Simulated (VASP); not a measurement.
# Bi2Se3 in VASP: notebook, part 2 of 2

VASP 6.6.1. Earlier steps stand in the parts before.

### 3 Single point, PBE+D3(BJ)

INCAR

```
SYSTEM = Bi2Se3
ALGO = Normal
DIPOL = 0.5 0.5 0.500
EDIFF = 1E-6
ENCUT = 520
GGA = PE
IDIPOL = 3
ISIF = 2
ISMEAR = 0
IVDW = 12
LASPH = .TRUE.
LCHARG = .FALSE.
LDIPOL = .TRUE.
LREAL = .FALSE.
LWAVE = .FALSE.
NBANDS = 59
NELM = 80
PREC = Accurate
SIGMA = 0.05
```

KPOINTS

```
k-points
0
G
  9 9 1
  0 0 0
```

POSCAR

```
Bi2Se3
1.0
    4.1436098667      0.0000000000      0.0000000000
   -2.0718049333      3.5884714079      0.0000000000
    0.0000000000      0.0000000000     31.4820456484
Se Bi
6 4
Direct
    0.0000000000      0.0000000000      0.2380435681
    0.6666666667      0.3333333333      0.3491794192
    0.3333333333      0.6666666667      0.4602607924
    0.6666666667      0.3333333333      0.5397392025
    0.3333333333      0.6666666667      0.6508205424
    0.0000000000      0.0000000000      0.7619564255
    0.3333333333      0.6666666667      0.2878769965
    0.0000000000      0.0000000000      0.4102546722
    0.0000000000      0.0000000000      0.5897453526
    0.6666666667      0.3333333333      0.7121230286
```

Potentials or basis: VASP PAW PBE potentials, release 64 (Se, Bi_d).

Command:

```sh
> cat potpaw_PBE.64/Se/POTCAR potpaw_PBE.64/Bi_d/POTCAR > POTCAR
> mpirun -np 1 vasp_std > vasp.out
```

OUTCAR:

```text
SYSTEM = Bi2Se3
   EDIFF = 1E-6
   ENCUT = 520
   GGA = PE
   ISIF = 2
   ISMEAR = 0
   IVDW = 12
   LASPH = .TRUE.
   LREAL = .FALSE.
   NELM = 80
   PREC = Accurate
 IVDW          = 12

 ion  position               nearest neighbor table
   1  0.000  0.000  0.238-   7 2.86   7 2.86   7 2.86
   2  0.667  0.333  0.349-   8 3.07   8 3.07   8 3.07   7 3.07   7 3.07   7 3.07
   3  0.333  0.667  0.460-   8 2.86   8 2.86   8 2.86
   4  0.667  0.333  0.540-   9 2.86   9 2.86   9 2.86
   5  0.333  0.667  0.651-   9 3.07   9 3.07   9 3.07  10 3.07  10 3.07  10 3.07
   6  0.000  0.000  0.762-  10 2.86  10 2.86  10 2.86
   7  0.333  0.667  0.288-   1 2.86   1 2.86   1 2.86   2 3.07   2 3.07   2 3.07
   8  0.000  0.000  0.410-   3 2.86   3 2.86   3 2.86   2 3.07   2 3.07   2 3.07
   9  0.000  0.000  0.590-   4 2.86   4 2.86   4 2.86   5 3.07   5 3.07   5 3.07
  10  0.667  0.333  0.712-   6 2.86   6 2.86   6 2.86   5 3.07   5 3.07   5 3.07

  LATTYP: Found a hexagonal cell.
 ALAT       =     4.1436098667
 C/A-ratio  =     7.5977340197

  Lattice vectors:

 A1 = (   4.1436098667,   0.0000000000,   0.0000000000)
[... 933 lines left out ...]

------------------------ aborting loop because EDIFF is reached ----------------------------------------

 vacuum level on the upper side and lower side of the slab       (xc-potential included)        -0.075        -0.075

 Edisp (eV)   -3.59312

 E8    (eV) :    -1.6572

  FORCE on cell =-STRESS in cart. coord.  units (eV):
  Direction    XX          YY          ZZ          XY          YZ          ZX
  --------------------------------------------------------------------------------------
  -------------------------------------------------------------------------------------
  Total      -0.33969    -0.33969     0.00916    -0.00000     0.00000     0.00000
  in kB      -1.16265    -1.16265     0.03135    -0.00000     0.00000     0.00000
  external pressure =       -0.76 kB  Pullay stress =        0.00 kB

 VOLUME and BASIS-vectors are now :
 -----------------------------------------------------------------------------
  energy-cutoff  :      520.00
  volume of cell :      468.11
      direct lattice vectors                 reciprocal lattice vectors
     4.143609867  0.000000000  0.000000000     0.241335462  0.139335094  0.000000000
    -2.071804933  3.588471408  0.000000000     0.000000000  0.278670187  0.000000000
     0.000000000  0.000000000 31.482045648     0.000000000  0.000000000  0.031764137

 POSITION                                       TOTAL-FORCE (eV/Angst)
 -----------------------------------------------------------------------------------
      0.00000      0.00000      7.49410        -0.000000      0.000000     -0.011103
      2.07180      1.19616     10.99288         0.000000     -0.000000      0.000251
     -0.00000      2.39231     14.48995         0.000000     -0.000000      0.011760
      2.07180      1.19616     16.99209        -0.000000      0.000000     -0.011760
     -0.00000      2.39231     20.48916        -0.000000      0.000000     -0.000251
      0.00000      0.00000     23.98795        -0.000000     -0.000000      0.011103
     -0.00000      2.39231      9.06296         0.000000     -0.000000      0.008004
      0.00000      0.00000     12.91566        -0.000000      0.000000     -0.008722
      0.00000      0.00000     18.56639        -0.000000      0.000000      0.008722
      2.07180      1.19616     22.41909         0.000000      0.000000     -0.008004
 -----------------------------------------------------------------------------------
    total drift:                                0.000000     -0.000000     -0.001418

  FREE ENERGIE OF THE ION-ELECTRON SYSTEM (eV)
  ---------------------------------------------------
  free  energy   TOTEN  =       -43.9486934000 eV

  energy  without entropy=      -43.9486934000  energy(sigma->0) =      -43.94869340

 vacuum level on the upper side and lower side of the slab         6.261         6.261
```

OSZICAR:

```text
N       E                     dE             d eps       ncg     rms          rms(c)
DAV:   1     0.967443229375E+03    0.96744E+03   -0.43942E+04  1568   0.149E+03
DAV:   2     0.753095938312E+02   -0.89213E+03   -0.86903E+03  1646   0.375E+02
DAV:   3    -0.365384334199E+02   -0.11185E+03   -0.10940E+03  1760   0.159E+02
DAV:   4    -0.417523545415E+02   -0.52139E+01   -0.51619E+01  1629   0.359E+01
[... 13 lines left out ...]
DAV:  18    -0.403555376148E+02   -0.21812E-04   -0.49919E-07  1056   0.247E-03    0.166E-03
DAV:  19    -0.403555591842E+02   -0.21569E-04   -0.58119E-07  1064   0.203E-03    0.508E-04
DAV:  20    -0.403555683698E+02   -0.91856E-05   -0.21560E-07   984   0.203E-03    0.843E-04
DAV:  21    -0.403555694857E+02   -0.11159E-05   -0.46503E-08   816   0.103E-03    0.495E-04
DAV:  22    -0.403555698396E+02   -0.35381E-06   -0.22126E-08   864   0.821E-04
   1 F= -.43948693E+02 E0= -.43948693E+02  d E =-.453501E-13
```

stdout:

```text
POSCAR found type information on POSCAR SeBi
 POSCAR found :  2 types and      10 ions
 scaLAPACK will be used
 LDA part: xc-table for (Slater+PW92), standard interpolation
 POSCAR, INCAR and KPOINTS ok, starting setup
 FFT: planning ... GRIDC
 FFT: planning ... GRID_SOFT
 FFT: planning ... GRID
 WAVECAR not read
 entering main loop
```

Run time: 13 min. Hardware: 1 thread of Intel Xeon Platinum 8259CL at 2.50GHz (Skylake/Cascade Lake), shared host; peak memory 0.66 GiB.

Results:

```yaml
Free_energy: -43.9487 eV
Largest_force: 0.012 eV/Å
Band_gap_on_the_k_mesh: 0.51 eV
Dispersion_energy_per_atom: -0.359 eV
```

Forces in eV/Å, atoms in the order of the input:
```
Se   0.000  0.000 -0.011
Se   0.000  0.000  0.000
Se   0.000  0.000  0.012
Se   0.000  0.000 -0.012
Se   0.000  0.000  0.000
Se   0.000  0.000  0.011
Bi   0.000  0.000  0.008
Bi   0.000  0.000 -0.009
Bi   0.000  0.000  0.009
Bi   0.000  0.000 -0.008
```

Levels at points of the mesh, in eV from the valence-band top:
| k point | band 46 | band 47 | band 48 | band 49 | band 50 | band 51 |
| --- | --- | --- | --- | --- | --- | --- |
| (0.00, 0.00, 0.00) | -0.91 | -0.84 | 0.00 | 0.51 | 0.81 | 1.71 |

Caveat: spin-orbit coupling is left out, which moves the levels of the heavy elements.
